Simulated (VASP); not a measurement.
Set up this calculation in VASP 6.6.1, as the native input.

```yaml
Task: single point
Functional: PBE
Potentials_or_basis: VASP PAW PBE potentials, release 64 (Cu, O)
Cutoff: 600 eV
k_mesh: 4 × 4 × 4
Occupations: gaussian, width 0.1 eV
Spin: no spin polarisation
Dipole_correction: no
Further_INCAR_settings: ALGO = Normal; EDIFF = 1e-06; NBANDS = 37
```

The structure of Cu2O lies in POSCAR:

```
Cu2O
1.0
    4.2716919928     -0.0650299451      0.0703198068
    0.0065746938      4.2435078384      0.0864384766
   -0.0019334449     -0.0617989126      4.2427372934
Cu O
4 2
Direct
    0.2738102212      0.2434375018      0.2504622558
    0.2557396660      0.7388884080      0.7500290926
    0.7499874594      0.7252855732      0.2643332113
    0.7584577256      0.2411911412      0.7475838273
    0.0071168926     -0.0036810763     -0.0034190011
    0.4795318111      0.5078109903      0.5017448015
```

These files were run (other wordings do the same):

INCAR

```
ALGO     = Normal         # electronic algorithm
EDIFF    = 1E-6           # SCF threshold, eV
ENCUT    = 600            # plane-wave cutoff, eV
GGA      = PE             # functional
GGA_COMPAT= F            
ISIF     = 2              # what is computed and relaxed
ISMEAR   = 0              # smearing method
LASPH    = T              # aspherical terms in the spheres
LCHARG   = F              # write CHGCAR
LREAL    = F              # projectors in reciprocal space
LWAVE    = F              # write WAVECAR
NBANDS   = 37             # bands
NELM     = 120            # most SCF steps
PREC     = Accurate       # precision mode
SIGMA    = 0.1            # smearing width, eV
```

KPOINTS

```
k-points
0
Gamma
  4 4 4
```

Potentials or basis: VASP PAW PBE potentials, release 64 (Cu, O).

Run with:

```sh
$ cat potpaw_PBE.64/Cu/POTCAR potpaw_PBE.64/O/POTCAR > POTCAR
$ mpirun -np 1 vasp_std > vasp.out
```

Results of the run:

The pressure is 6.3 GPa, the largest force is 2.529 eV/Å and the band gap on the k mesh is 0.52 eV.

Caveat: the cell stands under pressure; semilocal functionals underestimate gaps, and a narrow one can read as zero; forces of over 1 eV/Å act on the atoms, so gaps and moduli don't describe the material at rest.

Wall time 4 min on 1 thread of Oxide Virtual Turin-like Processor, on a shared host, peak memory 0.22 GiB.
